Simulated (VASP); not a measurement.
# HgS (F-43m) in VASP: single point with PBE

Aim: the single point of HgS with PBE.

Program: VASP 6.6.1. These are calculated values, not measurements. Logs are shortened: lines on timing, memory, paths and dates and some standing lists are left out, and cuts for length are marked.

## (1) The cell of the first run

The structure is cubic, space group F-43m (No. 216). The conventional cell has a = 5.737 Å, b = 5.737 Å, c = 5.737 Å, α = 90.00°, β = 90.00°, γ = 90.00°. Within 3.3 Å of Hg (site symmetry -43m) lie 4 S at 2.48 Å. S (site symmetry -43m) has 4 Hg at 2.48 Å within 3.3 Å.

## (2) Single point, PBE

Contents of INCAR:

```
SYSTEM = HgS
ALGO     = Normal         ! electronic algorithm
EDIFF    = 1E-6           ! SCF threshold, eV
ENCUT    = 500            ! plane-wave cutoff, eV
GGA      = PE             ! functional
GGA_COMPAT= .FALSE.      
ISIF     = 2              ! what is computed and relaxed
ISMEAR   = 0              ! smearing method
LASPH    = .TRUE.         ! aspherical terms in the spheres
LCHARG   = .FALSE.        ! write CHGCAR
LREAL    = .FALSE.        ! projectors in reciprocal space
LWAVE    = .FALSE.        ! write WAVECAR
NBANDS   = 16             ! bands
NELM     = 120            ! most SCF steps
PREC     = Accurate       ! precision mode
SIGMA    = 0.1            ! smearing width, eV
```

Contents of KPOINTS:

```
k-points
0
G
  18 18 18
  0 0 0
```

Contents of POSCAR:

```
HgS
1.0
    0.0000000000      2.8686626000      2.8686626000
    2.8686626000      0.0000000000      2.8686626000
    2.8686626000      2.8686626000      0.0000000000
Hg S
1 1
Direct
    0.0000000000      0.0000000000      0.0000000000
    0.7500000000      0.7500000000      0.7500000000
```

Potentials or basis: VASP PAW PBE potentials, release 64 (Hg, S).

The run is started by

```sh
cat potpaw_PBE.64/Hg/POTCAR potpaw_PBE.64/S/POTCAR > POTCAR
mpirun -np 1 vasp_std > vasp.out
```

OUTCAR:

```text
SYSTEM = HgS
   EDIFF = 1E-6
   ENCUT = 500
   GGA = PE
   ISIF = 2
   ISMEAR = 0
   LASPH = .TRUE.
   LREAL = .FALSE.
   NELM = 120
   PREC = Accurate

 ion  position               nearest neighbor table
   1  0.000  0.000  0.000-   2 2.48   2 2.48   2 2.48   2 2.48
   2  0.750  0.750  0.750-   1 2.48   1 2.48   1 2.48   1 2.48

  LATTYP: Found a face centered cubic cell.
 ALAT       =     5.7373252000

  Lattice vectors:

 A1 = (   0.0000000000,   2.8686626000,   2.8686626000)
 A2 = (   2.8686626000,   0.0000000000,   2.8686626000)
 A3 = (   2.8686626000,   2.8686626000,   0.0000000000)

Analysis of symmetry for initial positions (statically):
=====================================================================
 Subroutine PRICEL returns:
 Original cell was already a primitive cell.

 Routine SETGRP: Setting up the symmetry group for a
 face centered cubic supercell.

 Subroutine GETGRP returns: Found 24 space group operations
 (whereof 24 operations were pure point group operations)
 out of a pool of 48 trial point group operations.

The static configuration has the point symmetry T_d .

Analysis of symmetry for dynamics (positions and initial velocities):
=====================================================================
 Subroutine PRICEL returns:
 Original cell was already a primitive cell.

 Routine SETGRP: Setting up the symmetry group for a
 face centered cubic supercell.

 Subroutine GETGRP returns: Found 24 space group operations
 (whereof 24 operations were pure point group operations)
 out of a pool of 48 trial point group operations.

The dynamic configuration has the point symmetry T_d .

 Subroutine INISYM returns: Found 24 space group operations
 (whereof 24 operations are pure point group operations),
 and found     1 'primitive' translations

----------------------------------------------------------------------------------------

                                     Primitive cell

  volume of cell :      47.2137

  direct lattice vectors                    reciprocal lattice vectors
     0.000000000  2.868662600  2.868662600    -0.174297249  0.174297249  0.174297249
     2.868662600  0.000000000  2.868662600     0.174297249 -0.174297249  0.174297249
     2.868662600  2.868662600  0.000000000     0.174297249  0.174297249 -0.174297249

  length of vectors
     4.056901555  4.056901555  4.056901555     0.301891691  0.301891691  0.301891691

[... 73 lines left out ...]
   ICHARG =      2    charge: 1-file 2-atom 10-const
   ISPIN  =      1    spin polarized calculation?
   LNONCOLLINEAR =      F non collinear calculations
   LSORBIT =      F    spin-orbit coupling
   LASPH  =      T    aspherical Exc in radial PAW
   ENCUT  =  500.0 eV  36.75 Ry    6.06 a.u.   7.40  7.40  7.40*2*pi/ulx,y,z
   NELM   =    120;   NELMIN=  2; NELMDL= -5     # of ELM steps
   EDIFF  = 0.1E-05   stopping-criterion for ELM
   LREAL  =      F    real-space projection
   EDIFFG = 0.1E-04   stopping-criterion for IOM
   NSW    =      0    number of steps for IOM
   IBRION =     -1    ionic relax: 0-MD 1-quasi-New 2-CG
   NFREE  =      0    steps in history (QN), initial steepest desc. (CG)
   ISIF   =      2    stress and relaxation
   ISYM   =      2    0-nonsym 1-usesym 2-fastsym
   POTIM  = 0.5000    time-step for ionic-motion
   TEBEG  =    0.0;   TEEND  =   0.0 temperature during run
   PSTRESS=    0.0 pullay stress
   NELECT =      18.0000    total number of electrons
   NUPDOWN=      -1.0000    fix difference up-down
   EMIN   =  10.00;   EMAX   =-10.00  energy-range for DOS
   EFERMI =   0.00;   METHOD = LEGACY
   ISMEAR =     0;   SIGMA  =   0.10  broadening in eV -4-tet -1-fermi 0-gaus
   EFERMI_NEDOS =   21; number of points for ismear=-14 and -15
   IALGO  =     38    algorithm
   IMIX   =      4    mixing-type and parameters
     AMIX     =   0.40;   BMIX     =  1.00
     AMIX_MAG =   1.60;   BMIX_MAG =  1.00
  volume/ion in A,a.u.               =      23.61       159.31
  Fermi-wavevector in a.u.,A,eV,Ry     =   1.187070  2.243236 19.172436  1.409134
  Thomas-Fermi vector in A             =   2.323229
   LORBIT       =      0    0 simple, 1 ext, 2 COOP (PROOUT), +10 PAW based schemes
   GGA     = PE    functional components
   LHFCALC =     F    Hartree Fock is set to
   AEXX    =    0.0000 exact exchange contribution
   IVDW    =     0    specifies the selected vdW correction
   LEPSILON=     F    determine dielectric tensor
   LRPA    =     F    only Hartree local field effects (RPA)
 non-spin polarized calculation
 Gauss-broadening in eV      SIGMA  =   0.10
  energy-cutoff  :      500.00
  volume of cell :       47.21
 maximum number of plane-waves:      1243
 NGX is ok and might be reduce to    30

 number of electron      18.0000002 magnetization

 Free energy of the ion-electron system (eV)
  ---------------------------------------------------
  ext. energy  EPLUGINS =         0.00000000
  ---------------------------------------------------
  free energy    TOTEN  =        -4.37752778 eV

  energy without entropy =       -4.37747246  energy(sigma->0) =       -4.37750012

 E-fermi :   2.8802     XC(G=0):  -9.5854

 val. band max:        2.7821848400   @ k =   0.0000   0.0000   0.0000
 cond. band min:       3.1201082405   @ k =   0.0556   0.0000   0.0000
 fundamental gap:      0.3379234005
 Fermi energy:         2.8801866906

 k-point     1 :       0.0000    0.0000    0.0000
  band No.  band energies     occupation
      1     -10.9931      2.00000
      2      -4.7339      2.00000
      3      -4.7339      2.00000
      4      -4.7339      2.00000
      5      -3.6927      2.00000
      6      -3.6927      2.00000
[... 433 lines left out ...]
      3      -4.6081      2.00000
      4      -4.5576      2.00000
      5      -3.7113      2.00000
      6      -3.6639      2.00000
[... 8 lines left out ...]
     15      13.5745      0.00000
     16      14.0574      0.00000

 [... further k-points ...]
[... 5 lines left out ...]
  --------------------------------------------------------------------------------------
  -------------------------------------------------------------------------------------
  Total        2.7824714      2.7824714      2.7824714      0.0000000      0.0000000      0.0000000
  in kB       94.4219324     94.4219324     94.4219324      0.0000000      0.0000000      0.0000000
  external PRESSURE =      94.4219324 kB  Pullay stress =       0.0000000 kB

 VOLUME and BASIS-vectors are now :
 -----------------------------------------------------------------------------
  energy-cutoff  :      500.00
  volume of cell :       47.21
      direct lattice vectors                 reciprocal lattice vectors
     0.000000000  2.868662600  2.868662600    -0.174297249  0.174297249  0.174297249
     2.868662600  0.000000000  2.868662600     0.174297249 -0.174297249  0.174297249
     2.868662600  2.868662600  0.000000000     0.174297249  0.174297249 -0.174297249

 POSITION                                       TOTAL-FORCE (eV/Angst)
 -----------------------------------------------------------------------------------
      0.00000      0.00000      0.00000         0.000000      0.000000      0.000000
      4.30299      4.30299      4.30299        -0.000000     -0.000000     -0.000000
 -----------------------------------------------------------------------------------
    total drift:                               -0.000000     -0.000000     -0.000000

  FREE ENERGIE OF THE ION-ELECTRON SYSTEM (eV)
  ---------------------------------------------------
  free  energy   TOTEN  =        -4.3775277751 eV

  energy  without entropy=       -4.3774724599  energy(sigma->0) =       -4.37750012
```

stdout:

```text
POSCAR found type information on POSCAR HgS
 POSCAR found :  2 types and       2 ions
 scaLAPACK will be used
 LDA part: xc-table for (Slater+PW92), standard interpolation
 POSCAR, INCAR and KPOINTS ok, starting setup
 FFT: planning ... GRIDC
 FFT: planning ... GRID_SOFT
 FFT: planning ... GRID
 WAVECAR not read
 entering main loop
```

Wall time 60 s (1 thread of Intel Xeon 6975P-C (Granite Rapids), shared host); peak memory 0.27 GiB.

Results:

| Property | Result |
| --- | --- |
| Free energy | -4.3775 eV |
| Pressure | 9.4 GPa |
| Band gap on the k mesh | zero (filled and empty bands touch) |

Caveat: the cell stands under pressure; semilocal functionals underestimate gaps, and a narrow one can read as zero; spin-orbit coupling is left out, which moves the levels of the heavy elements.

The gap in the log of VASP goes by the Fermi energy; the results here count the filled bands.